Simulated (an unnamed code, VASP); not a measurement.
## B26P27Au: VASP beside the unnamed code

```
CELL_PARAMETERS angstrom
0.00000 6.80700 6.80700
6.80700 0.00000 6.80700
6.80700 6.80700 0.00000
ATOMIC_POSITIONS crystal
Au 0.00000 0.00000 0.00000
B 0.99995 0.99995 0.33707
B 0.99995 0.99995 0.66303
B 0.99995 0.33707 0.99995
B 0.99952 0.33349 0.33349
B 0.99995 0.33707 0.66303
B 0.99995 0.66303 0.99995
B 0.99995 0.66303 0.33707
B 0.00044 0.66652 0.66652
B 0.33707 0.99995 0.99995
B 0.33349 0.99952 0.33349
B 0.33707 0.99995 0.66303
B 0.33349 0.33349 0.99952
B 0.33349 0.33349 0.33349
B 0.33347 0.33347 0.66653
B 0.33707 0.66303 0.99995
B 0.33347 0.66653 0.33347
B 0.33347 0.66653 0.66653
B 0.66303 0.99995 0.99995
B 0.66303 0.99995 0.33707
B 0.66652 0.00044 0.66652
B 0.66303 0.33707 0.99995
B 0.66653 0.33347 0.33347
B 0.66653 0.33347 0.66653
B 0.66652 0.66652 0.00044
B 0.66653 0.66653 0.33347
B 0.66652 0.66652 0.66652
P 0.09567 0.09567 0.09567
P 0.08301 0.08301 0.41699
P 0.09567 0.09567 0.71298
P 0.08301 0.41699 0.08301
P 0.08301 0.41699 0.41699
P 0.08381 0.41619 0.75000
P 0.09567 0.71298 0.09567
P 0.08381 0.75000 0.41619
P 0.08381 0.75000 0.75000
P 0.41699 0.08301 0.08301
P 0.41699 0.08301 0.41699
P 0.41619 0.08381 0.75000
P 0.41699 0.41699 0.08301
P 0.41673 0.41673 0.41673
P 0.41673 0.41673 0.74982
P 0.41619 0.75000 0.08381
P 0.41673 0.74982 0.41673
P 0.41619 0.75000 0.75000
P 0.71298 0.09567 0.09567
P 0.75000 0.08381 0.41619
P 0.75000 0.08381 0.75000
P 0.75000 0.41619 0.08381
P 0.74982 0.41673 0.41673
P 0.75000 0.41619 0.75000
P 0.75000 0.75000 0.08381
P 0.75000 0.75000 0.41619
P 0.75000 0.75000 0.75000
```

Alike in both runs: functional PBE; k mesh 3 × 3 × 3; occupations fermi-dirac, width 0.01 eV; no spin polarisation.

The unnamed code relaxed the structure, and its values are those at the end. VASP's run is a single point on that final structure, the one shown.

```csv
,VASP,unnamed code
version,VASP 6.6.1,unnamed code
potentials or method,"VASP PAW PBE potentials, release 64 (Au, B, P)","plane-wave PAW, scalar-relativistic"
plane-wave cutoff (eV),520,420
valence electrons in the cell,224,232
```

|  | VASP | unnamed code | unnamed code less VASP |
| --- | --- | --- | --- |
| pressure (GPa) | 5.5 | 5.8 | +0.24 |
| rms of the force components (eV/Å) | 0.003 | 0.001 | -0.0020 |

With one functional, cell and mesh, what is left measures potentials, basis and numerics. VASP's potentials hold 224 valence electrons a cell and the unnamed code's 232, so a difference there can come from the potentials and not from the codes. The unnamed code's warnings: stress scf threshold loose.

Neither program's run includes spin-orbit coupling.

Run times:

- unnamed code: 207 s of wall time on 1 thread of an Intel Xeon Platinum 8375C (Ice Lake), started by `dft run input.yaml --threads 1 --pin off --max-ram 3072MiB --backend cpu --events-out ev --progress --plain --runs-dir out`.

Each run was timed once on a host shared with other jobs, which can slow it. The unnamed code's time covers its whole relaxation, of 6 steps. The unnamed code was a development build. These times show the scale of the cost.
